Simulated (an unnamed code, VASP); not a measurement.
**Na4NbInSi3O12: VASP beside the unnamed code**

```xyz
42
Lattice="4.6200 2.6673 7.4958 -4.6200 2.6673 7.4958 0.0000 -5.3347 7.4958" Properties=species:S:1:pos:R:3 pbc="T T T"
Na    1.2206    2.7673   13.0591
Na    1.7863   -2.4407   13.0591
Na   -3.0069   -0.3266   13.0591
Na   -1.6131    2.3408    9.3112
Na    2.8337    0.2266    9.3112
Na   -1.2206   -2.5674    9.3112
Na    0.0000    0.0000   11.1374
Na    0.0000    0.0000   22.3811
Nb    0.0000    0.0000   14.5449
Nb    0.0000    0.0000    3.3012
In    0.0000    0.0000    7.8672
In    0.0000    0.0000   19.1109
Si   -1.8975    2.6563   13.1449
Si    3.2492    0.3152   13.1449
Si   -1.3516   -2.9715   13.1449
Si   -3.2684   -0.3041    9.3970
Si    1.3708    2.9825    9.3970
Si    1.8975   -2.6784    9.3970
O     1.8676    0.2678    6.9760
O    -0.7019   -1.7513    6.9760
O    -1.1657    1.4835    6.9760
O    -3.4543   -1.1839   10.7240
O     0.7019    3.5834   10.7240
O     2.7524   -2.3996   10.7240
O    -1.6718   -0.2445   15.5858
O     0.6242    1.5700   15.5858
O     1.0476   -1.3256   15.5858
O     3.5724    1.3418   11.8379
O    -0.6242   -3.7647   11.8379
O    -2.9482    2.4229   11.8379
O     0.9074   -1.4094    9.2734
O    -1.6742   -0.0811    9.2734
O     0.7669    1.4905    9.2734
O     3.8531   -1.1769   13.0213
O    -2.9457   -2.7485   13.0213
O    -0.9074    3.9253   13.0213
O    -1.0176    1.2378   13.2318
O     1.5808    0.2624   13.2318
O    -0.5632   -1.5002   13.2318
O    -4.0568    1.1671    9.4839
O     3.0392    2.9297    9.4839
O     1.0176   -4.0969    9.4839
```

Alike in both runs: task electric field gradients; functional r2SCAN; k mesh 3 × 3 × 3; occupations fermi-dirac, width 0.02 eV; no spin polarisation.

|  | VASP | unnamed code |
| --- | --- | --- |
| version | VASP 6.6.1 | unnamed code |
| potentials or method | VASP PAW PBE potentials, release 64 (Na_pv, Nb_sv, In_d, Si, O) | plane-wave PAW, scalar-relativistic |
| plane-wave cutoff (eV) | 580 | 500 |
| valence electrons in the cell | 276 | 292 |

|  | VASP | unnamed code | unnamed code less VASP |
| --- | --- | --- | --- |
| gap on the k mesh at the Fermi level (eV) | 2.88 | 2.90 | +0.016 |
| pressure (GPa) | -5.5 | -5.4 | +0.02 |
| traceless stress, the component that is largest in VASP (GPa) | 0.09 | 0.15 | +0.057 |
| rms of the force components (eV/Å) | 0.130 | 0.135 | +0.0046 |
| size of Vzz on the site where it differs most (V/Å²) | 52.9 | 60.9 | +8.04 |

VASP's potentials were made for PBE, not for r2SCAN. Atom by atom the forces differ by 0.021 eV/Å (rms over components). VASP's potentials hold 276 valence electrons a cell and the unnamed code's 292, so a difference there can come from the potentials and not from the codes.

Run times:

- unnamed code: 189 s of wall time on 1 thread of an Intel Xeon Platinum 8375C (Ice Lake), started by `dft run input.yaml --threads 1 --pin off --max-ram 2560MiB --backend cpu --events-out ev --progress --plain --runs-dir out`.

Each time is that of a single run on a host shared with other jobs, which can slow it. A time includes anything else that the run computed. The unnamed code was a development build. These times show the scale of the cost.
